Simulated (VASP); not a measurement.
## GaN: single point with PBE-based screened hybrid with 5 % exact exchange

GaN:

```
Ga N
1.0
     0.00000    2.10852    2.10852
     2.10852    0.00000    2.10852
     2.10852    2.10852    0.00000
Ga N
1 1
Direct
  0.50000 0.50000 0.50000
  0.00000 0.00000 0.00000
```

| Quantity | Value |
| --- | --- |
| Program | VASP 6.6.1 |
| Task | single point |
| Functional | PBE-based screened hybrid with 5 % exact exchange |
| Potentials or basis | VASP PAW PBE potentials, release 64 (Ga_d, N_h) |
| Cutoff | 1000 eV |
| k mesh | 6 × 6 × 6 |
| Occupations | gaussian, width 0.01 eV |
| Spin | no spin polarisation |

- Pressure: 7.0 GPa
- Band gap on the k mesh: 0.92 eV (least direct gap 3.15 eV)

Levels at points of the mesh, in eV from the valence-band top:
| k point | band 5 | band 6 | band 7 | band 8 | band 9 | band 10 | band 11 | band 12 | band 13 | band 14 |
| --- | --- | --- | --- | --- | --- | --- | --- | --- | --- | --- |
| (0.00, 0.00, 0.00) | -14.39 | -14.39 | -0.53 | -0.53 | -0.53 | 2.62 | 15.10 | 15.10 | 15.10 | 16.39 |
| (0.50, 0.00, 0.00) | -14.24 | -14.24 | -8.46 | -0.19 | -0.19 | 5.02 | 9.49 | 9.49 | 9.98 | 16.81 |
| (0.50, 0.50, 0.00) | -14.19 | -11.33 | -7.32 | -3.13 | -3.13 | 0.92 | 8.10 | 12.47 | 15.09 | 15.09 |

Wall time 23 min on 1 thread of Intel(R) Xeon(R) Platinum 8488C (Sapphire Rapids), on a shared host, peak memory 0.3 GiB.

Caveat: the k points lie up to 0.43 Å⁻¹ apart; the PAW data sets were made with another functional, which shifts forces and pressure a little. A k mesh can miss the band edges.
